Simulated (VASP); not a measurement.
Write the native input for VASP 6.6.1 that does the following.

```yaml
Task: relaxation of cell and atoms
Functional: PBE
Potentials_or_basis: VASP PAW PBE potentials, release 64 (P, C)
Cutoff: 600 eV
k_mesh: 4 × 4 × 4
Occupations: gaussian, width 0.1 eV
Spin: no spin polarisation
Dipole_correction: no
Further_INCAR_settings: ALGO = Normal; EDIFF = 1e-07; IBRION = 2; EDIFFG = -0.04; NSW = 90; ISIF = 3
```

The structure of PC3 lies in POSCAR:

```
PC3
1.0
    4.0350123800      0.0000000000      0.0000000000
    0.0000000000      4.0350123800      0.0000000000
    0.0000000000      0.0000000000      4.0350123800
P C
1 3
Direct
    0.0000000000      0.0000000000      0.0000000000
    0.5000000000      0.0000000000      0.0000000000
    0.0000000000      0.5000000000      0.0000000000
    0.0000000000      0.0000000000      0.5000000000
```

The cell was generated, and may not be a known phase.

The input as run:

INCAR

```
SYSTEM = PC3
  PREC = Accurate
  ENCUT = 600
  EDIFF = 1E-7
  ISMEAR = 0
  SIGMA = 0.1
  LREAL = .False.
  LASPH = .True.
  NELM = 120
  ALGO = Normal
  ISIF = 3
  LWAVE = .False.
  LCHARG = .False.
  GGA = PE
  IBRION = 2
  NSW = 90
  EDIFFG = -0.04
  GGA_COMPAT = .False.
  NELMIN = 4
```

KPOINTS

```
Automatic mesh
0
Gamma
  4 4 4
  0 0 0
```

Potentials or basis: VASP PAW PBE potentials, release 64 (P, C).

Launch:

```sh
$ cat potpaw_PBE.64/P/POTCAR potpaw_PBE.64/C/POTCAR > POTCAR
$ mpirun -np 1 vasp_std > vasp.out
```

Results of the run:

| Item | Value |
| --- | --- |
| Relaxed volume | 11.24 Å³/atom |
| Relaxed cell | a = 3.556 Å, b = 3.556 Å, c = 3.556 Å, α = 90.00°, β = 90.00°, γ = 90.00° |
| Space group after relaxing (to 0.1 Å) | Pm-3m (No. 221) |
| Energy gained by relaxing | 592.7 meV/atom |
| Ionic steps | 2 |
| Pressure after relaxing | -0.2 GPa |
| Band gap on the k mesh | zero (an odd number of electrons rules out a gap without spin polarisation) |

Caveat: the k points lie up to 0.44 Å⁻¹ apart in the final cell, too coarse for converged energies and pressures of a metal; the volume moved by over 15 % at a fixed basis, so the end points are rough; an odd number of electrons without spin polarisation forces a metal; a magnetic or distorted state may lie lower.

Wall time 14 s on 1 thread of Intel Xeon 8481C, on a shared host, peak memory 0.17 GiB.
